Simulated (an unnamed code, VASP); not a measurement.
**Ge2BiO2: VASP beside the unnamed code**

```
CELL_PARAMETERS angstrom
4.51217 0.00000 0.00000
-2.25608 3.90765 0.00000
0.00000 0.00000 4.71816
ATOMIC_POSITIONS crystal
Ge 0.33333 0.66667 0.70081
Ge 0.66667 0.33333 0.70081
Bi 0.00000 0.00000 0.15170
O 0.33333 0.66667 0.09569
O 0.66667 0.33333 0.09569
```

Alike in both runs: functional PBE; k mesh 12 × 12 × 8; occupations gaussian, width 0.1 eV; no spin polarisation.

The unnamed code relaxed the structure, and its values are those at the end. VASP's run is a single point on that final structure, the one shown.

|  | VASP | unnamed code |
| --- | --- | --- |
| version | VASP 6.6.1 | unnamed code |
| potentials or method | VASP PAW PBE potentials, release 64 (Ge_d, Bi_d, O) | scalar-relativistic, plane waves, PAW |
| plane-wave cutoff (eV) | 520 | 420 |
| valence electrons in the cell | 55 | 55 |

|  | VASP | unnamed code | unnamed code less VASP |
| --- | --- | --- | --- |
| gap on the k mesh at the Fermi level (eV) | none | none | - |
| pressure (GPa) | 0.0 | 0.0 | -0.04 |
| rms of the force components (eV/Å) | 0.019 | 0.000 | -0.0190 |

A gap of «none» marks a metal or a gap that the smearing closes. The functional is the same, so the differences come from potentials, cutoffs and numerics.

Spin-orbit coupling is off throughout.

How long it took:

|  | VASP | unnamed code |
| --- | --- | --- |
| wall time | not given | 9.7 min |
| run on | 1 core | 1 thread |
| processor | Intel Xeon 8259CL | Intel Xeon at 2.5 GHz (Skylake/Cascade Lake) |
| launch command | `mpirun -np 1 vasp_std > vasp.out` | `dft run input.yaml --threads 1 --pin off --max-ram 2560MiB --backend cpu --events-out ev --progress --plain --runs-dir out` |

Each run was timed once on a shared host, so it is rough. The unnamed code's time covers its whole relaxation, of 11 steps. The unnamed code was a development build.
